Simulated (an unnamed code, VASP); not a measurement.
One calculation of BP, two programs

```
B P
1.0
     3.06839    0.00000    0.00000
    -1.53419    2.65730    0.00000
     0.00000    0.00000    6.71987
B P
3 3
Direct
  0.00000 0.50000 0.16667
  0.50000 0.50000 0.83333
  0.50000 0.00000 0.50000
  0.50000 0.50000 0.33333
  0.50000 0.00000 0.00000
  0.00000 0.50000 0.66667
```

Alike in both runs: task relaxation of cell and atoms; functional PBE; k mesh 6 × 6 × 4; occupations gaussian, width 0.1 eV; no spin polarisation.

```csv
,VASP,unnamed code
version,VASP 6.6.1,unnamed code
potentials or method,"VASP PAW PBE potentials, release 64 (B, P), cutoff 600 eV","scalar-relativistic, plane waves, PAW"
valence electrons in the cell,24,24
```

The unnamed code gave:

| Property | Result |
| --- | --- |
| gap on the k mesh at the Fermi level, each at its own relaxed structure (eV) | none |
| relaxed volume (Å³/atom) | 10.85 |
| relaxed cell length with the largest relative difference (Å) | 3.278 |

**Question.** What did VASP give for the same quantities?

**Answer.** gap on the k mesh at the Fermi level, each at its own relaxed structure (eV): none; relaxed volume (Å³/atom): 10.83; relaxed cell length with the largest relative difference (Å): 3.276.

A gap of «none» marks a metal or a gap that the smearing closes.

The k mesh is coarse, so the values compare programs but aren't converged. Noted on VASP's run: the volume moved by over 15 %.

Run times:

|  | VASP | unnamed code |
| --- | --- | --- |
| wall time | not given | 22 s |
| run on | 1 core | 1 thread |
| processor | Intel Xeon Platinum 8175M (Skylake/Cascade Lake) | Arm Neoverse V1 |
| launch command | `mpirun -np 1 vasp_std > vasp.out` | `dft run input.yaml --threads 1 --pin off --max-ram 2560MiB --backend cpu --events-out ev --progress --plain --runs-dir out` |

Each run was timed once on a host shared with other jobs, which can slow it. The unnamed code's time covers its whole relaxation, of 7 steps. The unnamed code was a development build. These times show the scale of the cost.
